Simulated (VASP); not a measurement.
# Co (P-3m1) in VASP: notebook

Co is run at these levels: PBE; tasks: single point.

Everything below comes from runs of VASP 6.6.1. Logs are shortened: lines on timing, memory, paths and dates and some standing lists are left out, and cuts for length are marked.

## 1. The cell of the first run

It takes space group P-3m1 (No. 164, trigonal). The conventional cell has a = 2.328 Å, b = 2.328 Å, c = 3.803 Å, α = 90.00°, β = 90.00°, γ = 120.00°. Co (site symmetry 3m) has 12 Co at 2.27 to 2.39 Å within 3.0 Å.

## 2. Single point, PBE (volume scaled by 0.82)

The input, INCAR:

```
SYSTEM = Co
PREC = Accurate
ENCUT = 520
EDIFF = 1E-6
ISMEAR = -1
SIGMA = 0.08
LREAL = .False.
LASPH = .True.
NELM = 80
ALGO = Normal
ISIF = 2
LWAVE = .False.
LCHARG = .True.
GGA = PE
LELF = .True.
LVHAR = .True.
NBANDS = 16
```

The input, KPOINTS:

```
Automatic mesh
0
Gamma
  15 15 8
  0 0 0
```

The input, POSCAR:

```
Co
1.0
    2.3281490520      0.0000000000      0.0000000000
   -1.1640745260      2.0162362228      0.0000000000
    0.0000000000      0.0000000000      3.8031990018
Co
2
Direct
    0.6666666667      0.3333333333      0.2598610000
    0.3333333333      0.6666666667      0.7401390000
```

Potentials or basis: VASP PAW PBE potentials, release 64 (Co).

On the command line:

```bash
> cat potpaw_PBE.64/Co/POTCAR > POTCAR
> mpirun -np 1 vasp_std > vasp.out
```

OUTCAR:

```text
SYSTEM = Co
   PREC = Accurate
   ENCUT = 520
   EDIFF = 1E-6
   ISMEAR = -1
   LREAL = .False.
   LASPH = .True.
   NELM = 80
   ISIF = 2
   GGA = PE

 ion  position               nearest neighbor table
   1  0.667  0.333  0.260-   2 2.27   2 2.27   2 2.27   2 2.39   2 2.39   2 2.39
   2  0.333  0.667  0.740-   1 2.27   1 2.27   1 2.27   1 2.39   1 2.39   1 2.39

  LATTYP: Found a hexagonal cell.
 ALAT       =     2.3281490520
 C/A-ratio  =     1.6335719565

  Lattice vectors:

 A1 = (   2.3281490520,   0.0000000000,   0.0000000000)
 A2 = (  -1.1640745260,   2.0162362228,   0.0000000000)
 A3 = (   0.0000000000,   0.0000000000,   3.8031990018)

Analysis of symmetry for initial positions (statically):
=====================================================================
 Subroutine PRICEL returns:
 Original cell was already a primitive cell.

 Routine SETGRP: Setting up the symmetry group for a
 hexagonal supercell.

 Subroutine GETGRP returns: Found 12 space group operations
 (whereof 12 operations were pure point group operations)
 out of a pool of 24 trial point group operations.

The static configuration has the point symmetry D_3d.

Analysis of symmetry for dynamics (positions and initial velocities):
=====================================================================
 Subroutine PRICEL returns:
 Original cell was already a primitive cell.

 Routine SETGRP: Setting up the symmetry group for a
 hexagonal supercell.

 Subroutine GETGRP returns: Found 12 space group operations
 (whereof 12 operations were pure point group operations)
 out of a pool of 24 trial point group operations.

The dynamic configuration has the point symmetry D_3d.

 Subroutine INISYM returns: Found 12 space group operations
 (whereof 12 operations are pure point group operations),
 and found     1 'primitive' translations

----------------------------------------------------------------------------------------

                                     Primitive cell

  volume of cell :      17.8526

  direct lattice vectors                    reciprocal lattice vectors
     2.328149052  0.000000000  0.000000000     0.429525764  0.247986815  0.000000000
    -1.164074526  2.016236223  0.000000000     0.000000000  0.495973631  0.000000000
     0.000000000  0.000000000  3.803199002     0.000000000  0.000000000  0.262936544

  length of vectors
     2.328149052  2.328149052  3.803199002     0.495973631  0.495973631  0.262936544

  position of ions in fractional coordinates (direct lattice)
     0.666666667  0.333333333  0.259861000
     0.333333333  0.666666667  0.740139000

  ion indices of the primitive-cell ions
   primitive index   ion index
                 1           1
                 2           2

----------------------------------------------------------------------------------------

 KPOINTS: Automatic mesh

Automatic generation of k-mesh.
 Grid dimensions read from file:
 generate k-points for:   15   15    8

 Generating k-lattice:

  Cartesian coordinates                     Fractional coordinates (reciprocal lattice)
     0.028635051  0.016532454  0.000000000     0.066666667  0.000000000  0.000000000
     0.000000000  0.033064909  0.000000000     0.000000000  0.066666667  0.000000000
     0.000000000  0.000000000  0.032867068     0.000000000  0.000000000  0.125000000

  Length of vectors
     0.033064909  0.033064909  0.032867068

  Shift w.r.t. Gamma in fractional coordinates (k-lattice)
     0.000000000  0.000000000  0.000000000

 Subroutine IBZKPT returns following result:
 ===========================================

 Found    192 irreducible k-points:

 Following reciprocal coordinates:
            Coordinates               Weight
  0.000000  0.000000  0.000000      1.000000
  0.066667  0.000000  0.000000      6.000000
  0.133333  0.000000  0.000000      6.000000
  0.200000  0.000000  0.000000      6.000000
  0.266667  0.000000  0.000000      6.000000
  0.333333  0.000000  0.000000      6.000000
[... 16 lines left out ...]
  0.333333  0.200000  0.000000     12.000000
  0.400000  0.200000  0.000000      6.000000
 [... further k-points ...]
   k-points           NKPTS =    192   k-points in BZ     NKDIM =    192   number of bands    NBANDS=     16
   number of dos      NEDOS =    301   number of ions     NIONS =      2
   total plane-waves  NPLWV =   9072
   dimension x,y,z NGX =    18 NGY =   18 NGZ =   28
   dimension x,y,z NGXF=    36 NGYF=   36 NGZF=   56
   ions per type =               2
   NGX,Y,Z   is equivalent  to a cutoff of  12.85, 12.85, 12.24 a.u.
   NGXF,Y,Z  is equivalent  to a cutoff of  25.71, 25.71, 24.48 a.u.
 SYSTEM =  Co
   PREC   = accura    normal or accurate (medium, high low for compatibility)
   ISTART =      0    job   : 0-new  1-cont  2-samecut
   ICHARG =      2    charge: 1-file 2-atom 10-const
   ISPIN  =      1    spin polarized calculation?
   LNONCOLLINEAR =      F non collinear calculations
   LSORBIT =      F    spin-orbit coupling
   LASPH  =      T    aspherical Exc in radial PAW
   ENCUT  =  520.0 eV  38.22 Ry    6.18 a.u.   4.33  4.33  7.07*2*pi/ulx,y,z
   NELM   =     80;   NELMIN=  2; NELMDL= -5     # of ELM steps
   EDIFF  = 0.1E-05   stopping-criterion for ELM
   LREAL  =      F    real-space projection
   EDIFFG = 0.1E-04   stopping-criterion for IOM
   NSW    =      0    number of steps for IOM
   IBRION =     -1    ionic relax: 0-MD 1-quasi-New 2-CG
   NFREE  =      0    steps in history (QN), initial steepest desc. (CG)
   ISIF   =      2    stress and relaxation
   ISYM   =      2    0-nonsym 1-usesym 2-fastsym
   POTIM  = 0.5000    time-step for ionic-motion
   TEBEG  =    0.0;   TEEND  =   0.0 temperature during run
   PSTRESS=    0.0 pullay stress
   NELECT =      18.0000    total number of electrons
   NUPDOWN=      -1.0000    fix difference up-down
   EMIN   =  10.00;   EMAX   =-10.00  energy-range for DOS
   EFERMI =   0.00;   METHOD = LEGACY
   ISMEAR =    -1;   SIGMA  =   0.08  broadening in eV -4-tet -1-fermi 0-gaus
   EFERMI_NEDOS =   21; number of points for ismear=-14 and -15
   IALGO  =     38    algorithm
   IMIX   =      4    mixing-type and parameters
     AMIX     =   0.40;   BMIX     =  1.00
     AMIX_MAG =   1.60;   BMIX_MAG =  1.00
  volume/ion in A,a.u.               =       8.93        60.24
  Fermi-wavevector in a.u.,A,eV,Ry     =   1.641592  3.102159 36.665315  2.694825
  Thomas-Fermi vector in A             =   2.732037
   LORBIT       =      0    0 simple, 1 ext, 2 COOP (PROOUT), +10 PAW based schemes
   GGA     = PE    functional components
   LHFCALC =     F    Hartree Fock is set to
   AEXX    =    0.0000 exact exchange contribution
   IVDW    =     0    specifies the selected vdW correction
   LEPSILON=     F    determine dielectric tensor
   LRPA    =     F    only Hartree local field effects (RPA)
 non-spin polarized calculation
  energy-cutoff  :      520.00
  volume of cell :       17.85
 maximum number of plane-waves:       495
 NGX is ok and might be reduce to    18
   NGX =  9   NGY =  9   NGZ = 15

 number of electron      17.9999982 magnetization

 Free energy of the ion-electron system (eV)
  ---------------------------------------------------
  ext. energy  EPLUGINS =         0.00000000
  ---------------------------------------------------
  free energy    TOTEN  =       -13.26315002 eV

  energy without entropy =      -13.16977122  energy(sigma->0) =      -13.21646062

 E-fermi :  13.4077     XC(G=0): -14.6097

 val. band max:       13.4065737500   @ k =   0.2667   0.0667   0.5000
 cond. band min:      13.4085051628   @ k =   0.0000   0.2667   0.3750
 fundamental gap:      0.0019314128
 Fermi energy:        13.4076813187

 k-point     1 :       0.0000    0.0000    0.0000
  band No.  band energies     occupation
      1       3.2297      2.00000
      2       7.5025      2.00000
      3      10.9324      2.00000
      4      11.0298      2.00000
      5      11.0298      2.00000
      6      11.4385      2.00000
[... 8 lines left out ...]
     15      40.4893      0.00000
     16      40.8018      0.00000

 k-point     2 :       0.0667    0.0000    0.0000
  band No.  band energies     occupation
      1       3.4135      2.00000
      2       7.6258      2.00000
      3      10.7299      2.00000
      4      11.1310      2.00000
      5      11.1924      2.00000
      6      11.3797      2.00000
[... 8 lines left out ...]
     15      39.1000      0.00000
     16      40.1142      0.00000

 k-point     3 :       0.1333    0.0000    0.0000
  band No.  band energies     occupation
      1       3.9500      2.00000
      2       7.9574      2.00000
      3      10.4072      2.00000
      4      10.9894      2.00000
      5      11.2086      2.00000
      6      11.4205      2.00000
[... 8 lines left out ...]
     15      37.8377      0.00000
     16      37.8384      0.00000

 k-point     4 :       0.2000    0.0000    0.0000
  band No.  band energies     occupation
      1       4.7902      2.00000
      2       8.3575      2.00000
      3       9.9834      2.00000
      4      10.2609      2.00000
      5      11.0215      2.00000
      6      11.5171      2.00000
[... 8 lines left out ...]
     15      35.7422      0.00000
     16      37.0901      0.00000
[... 324 lines left out ...]
 k-point    22 :       0.2667    0.2000    0.0000
  band No.  band energies     occupation
      1       8.1420      2.00000
      2       8.6592      2.00000
      3       8.9301      2.00000
      4       9.4127      2.00000
      5      10.5624      2.00000
      6      11.2471      2.00000
[... 8 lines left out ...]
     15      26.3834      0.00000
     16      32.0799      0.00000

 k-point    23 :       0.3333    0.2000    0.0000
  band No.  band energies     occupation
      1       8.4667      2.00000
      2       8.6259      2.00000
      3       8.7359      2.00000
      4       9.7421      2.00000
      5      10.5660      2.00000
      6      11.0028      2.00000
[... 8 lines left out ...]
     15      26.4251      0.00000
     16      30.0173      0.00000

 k-point    24 :       0.4000    0.2000    0.0000
  band No.  band energies     occupation
      1       8.4293      2.00000
      2       8.6621      2.00000
      3       8.7125      2.00000
      4       9.9254      2.00000
      5      10.6120      2.00000
      6      10.8710      2.00000
[... 8 lines left out ...]
     15      27.0179      0.00000
     16      28.6529      0.00000

 [... further k-points ...]
[... 5 lines left out ...]
  --------------------------------------------------------------------------------------
  -------------------------------------------------------------------------------------
  Total        6.0108157      6.0108157      5.4998549      0.0000000      0.0000000      0.0000000
  in kB      539.4395068    539.4395068    493.5834304      0.0000000      0.0000000      0.0000000
  external PRESSURE =     524.1541480 kB  Pullay stress =       0.0000000 kB

 VOLUME and BASIS-vectors are now :
 -----------------------------------------------------------------------------
  energy-cutoff  :      520.00
  volume of cell :       17.85
      direct lattice vectors                 reciprocal lattice vectors
     2.328149052  0.000000000  0.000000000     0.429525764  0.247986815  0.000000000
    -1.164074526  2.016236223  0.000000000     0.000000000  0.495973631  0.000000000
     0.000000000  0.000000000  3.803199002     0.000000000  0.000000000  0.262936544

 POSITION                                       TOTAL-FORCE (eV/Angst)
 -----------------------------------------------------------------------------------
      1.16407      0.67208      0.98830        -0.000000      0.000000     -1.350968
     -0.00000      1.34416      2.81490         0.000000     -0.000000      1.350968
 -----------------------------------------------------------------------------------
    total drift:                                0.000000     -0.000000     -0.000000

  FREE ENERGIE OF THE ION-ELECTRON SYSTEM (eV)
  ---------------------------------------------------
  free  energy   TOTEN  =       -13.2631500173 eV

  energy  without entropy=      -13.1697712186  energy(sigma->0) =      -13.21646062
```

Wall time 28 s (1 thread of Intel Xeon 6975P-C (Granite Rapids), shared host); peak memory 0.16 GiB.

What came out:

* Free energy: -13.2632 eV
* Pressure: 52.4 GPa
* Largest force: 1.351 eV/Å
* Band gap on the k mesh: zero (band 9 reaches 13.83 eV, above the bottom of band 10 at 11.97 eV)

Forces in eV/Å, atoms in the order of the input:
```
Co   0.000  0.000 -1.351
Co   0.000  0.000  1.351
```

Caveat: the run has no spin polarisation; forces of over 1 eV/Å act on the atoms, so gaps and moduli don't describe the material at rest.

## 3. Single point, PBE (volume scaled by 0.88)

The input, INCAR:

```
SYSTEM = Co
ALGO = Normal ; EDIFF = 1E-6
ENCUT = 520 ; GGA = PE
ISIF = 2 ; ISMEAR = -1
LASPH = .True. ; LCHARG = .False.
LREAL = .False. ; LWAVE = .False.
NBANDS = 16 ; NELM = 100
PREC = Accurate ; SIGMA = 0.08
```

The input, KPOINTS:

```
k-points
0
Gamma
  15 15 8
  0 0 0
```

The input, POSCAR:

```
Co
1.0
    2.3836018896      0.0000000000      0.0000000000
   -1.1918009448      2.0642597889      0.0000000000
    0.0000000000      0.0000000000      3.8937852023
Co
2
Direct
    0.6666666667      0.3333333333      0.2598610000
    0.3333333333      0.6666666667      0.7401390000
```

Potentials or basis: VASP PAW PBE potentials, release 64 (Co).

On the command line:

```bash
> cat potpaw_PBE.64/Co/POTCAR > POTCAR
> mpirun -np 1 vasp_std > vasp.out
```

Run time: 27 s. Hardware: 1 thread of Intel Xeon 6975P-C (Granite Rapids), shared host; peak memory 0.16 GiB.

Results (log left out):

| Property | Result |
| --- | --- |
| Free energy | -13.5636 eV |
| Pressure | 23.2 GPa |
| Largest force | 1.028 eV/Å |
| Band gap on the k mesh | zero (band 9 reaches 12.53 eV, above the bottom of band 10 at 10.87 eV) |

Forces on the atoms (eV/Å):
```
Co   0.000  0.000 -1.028
Co   0.000  0.000  1.028
```

Stress tensor (GPa, compression positive):
```
24.49  0.00  0.00
 0.00 24.49  0.00
 0.00  0.00 20.62
```

Levels at points of the mesh, in eV from the Fermi level:
```
           k point  band 5  band 6  band 7  band 8  band 9  band 10  band 11  band 12  band 13  band 14
(0.00, 0.00, 0.00)   -2.13   -1.77   -1.77   -1.19   -1.19    -0.25     0.13     0.13     7.74    23.03
(0.00, 0.00, 0.50)   -2.21   -2.21   -2.19   -2.19   -0.36    -0.36    -0.16    -0.16    15.74    17.06
```

Caveat: the run has no spin polarisation; forces of over 1 eV/Å act on the atoms, so gaps and moduli don't describe the material at rest. Spin polarisation is off, so any magnetic state and its effect on volume and gap are missing.

## 4. Single point, PBE (volume scaled by 0.94)

The input, INCAR:

```
SYSTEM = Co
PREC = Accurate
ENCUT = 520
EDIFF = 1E-6
ISMEAR = -1
SIGMA = 0.08
LREAL = .FALSE.
LASPH = .TRUE.
NELM = 60
ALGO = Normal
ISIF = 2
LWAVE = .FALSE.
LCHARG = .FALSE.
GGA = PE
NBANDS = 16
```

The input, KPOINTS:

```
Automatic mesh
0
G
  15 15 8
  0 0 0
```

The input, POSCAR:

```
Co
1.0
    2.4365880777      0.0000000000      0.0000000000
   -1.2182940388      2.1101471738      0.0000000000
    0.0000000000      0.0000000000      3.9803419532
Co
2
Direct
    0.6666666667      0.3333333333      0.2598610000
    0.3333333333      0.6666666667      0.7401390000
```

On the command line:

```bash
> cat potpaw_PBE.64/Co/POTCAR > POTCAR
> mpirun -np 1 vasp_std > vasp.out
```

Wall time 35 s (1 thread of Intel Xeon 6975P-C (Granite Rapids), shared host); peak memory 0.17 GiB.

The run converged. Its results:

* Free energy: -13.6654 eV
* Pressure: 3.0 GPa
* Largest force: 0.774 eV/Å
* Band gap on the k mesh: zero (band 9 reaches 11.41 eV, above the bottom of band 10 at 9.90 eV)

Forces in eV/Å, atoms in the order of the input:
```
Co   0.000  0.000 -0.774
Co   0.000  0.000  0.774
```

Stress tensor (GPa, compression positive):
```
4.15 0.00 0.00
0.00 4.15 0.00
0.00 0.00 0.82
```

Levels at points of the mesh, in eV from the Fermi level:
```tsv
k point	band 5	band 6	band 7	band 8	band 9	band 10	band 11	band 12	band 13	band 14
(0.00, 0.00, 0.00)	-1.93	-1.60	-1.60	-1.08	-1.08	-0.16	0.12	0.12	7.17	22.52
(0.00, 0.00, 0.50)	-2.00	-2.00	-1.98	-1.98	-0.33	-0.33	-0.14	-0.14	15.04	16.28
```

Caveat: the run has no spin polarisation.

(Continued in part 2 of 2.)
